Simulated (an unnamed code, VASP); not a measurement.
## One calculation of GaBiTe2Se, two programs

```xyz
5
Lattice="-3.0772 3.0772 5.4552 3.0772 -3.0772 5.4552 3.0772 3.0772 -5.4552" Properties=species:S:1:pos:R:3 pbc="T T T"
Ga    0.0000    3.0772    2.7276
Bi    0.0000    0.0000    0.0000
Te    3.0772    0.0000   -0.0516
Te    3.0772    0.0000    5.5069
Se    3.0772    0.0000    2.7276
```

Alike in both runs: functional PBE; k mesh 4 × 4 × 4; occupations gaussian, width 0.1 eV; no spin polarisation.

The unnamed code relaxed the structure, and its values are those at the end. VASP's run is a single point on that final structure, the one shown.

```csv
,VASP,unnamed code
version,VASP 6.6.1,unnamed code
potentials or method,"VASP PAW PBE potentials, release 64 (Ga_d, Bi_d, Te, Se)","scalar-relativistic, plane waves, PAW"
plane-wave cutoff (eV),520,420
valence electrons in the cell,46,76
```

The unnamed code gave:

```
gap on the k mesh at the Fermi level (eV) : none
pressure (GPa)                            : 0.0
rms of the force components (eV/Å)        : 0.008
```

What did VASP give for the same quantities?

gap on the k mesh at the Fermi level (eV): none; pressure (GPa): 0.0; rms of the force components (eV/Å): 0.012.

A gap of «none» marks a metal or a gap that the smearing closes. VASP's potentials hold 46 valence electrons a cell and the unnamed code's 76, so a difference there can come from the potentials and not from the codes.

The k mesh is coarse, so the values compare programs but aren't converged. Neither program's run includes spin-orbit coupling.

Run times:

- unnamed code: 6.3 min of wall time on 1 thread of an Intel Xeon at 2.5 GHz (Skylake/Cascade Lake), started by `dft run input.yaml --threads 1 --pin off --max-ram 2560MiB --backend cpu --events-out ev --progress --plain --runs-dir out`.

Each run was timed once on a shared host, so it is rough. The unnamed code's time covers its whole relaxation, of 17 steps. The unnamed code was a development build.
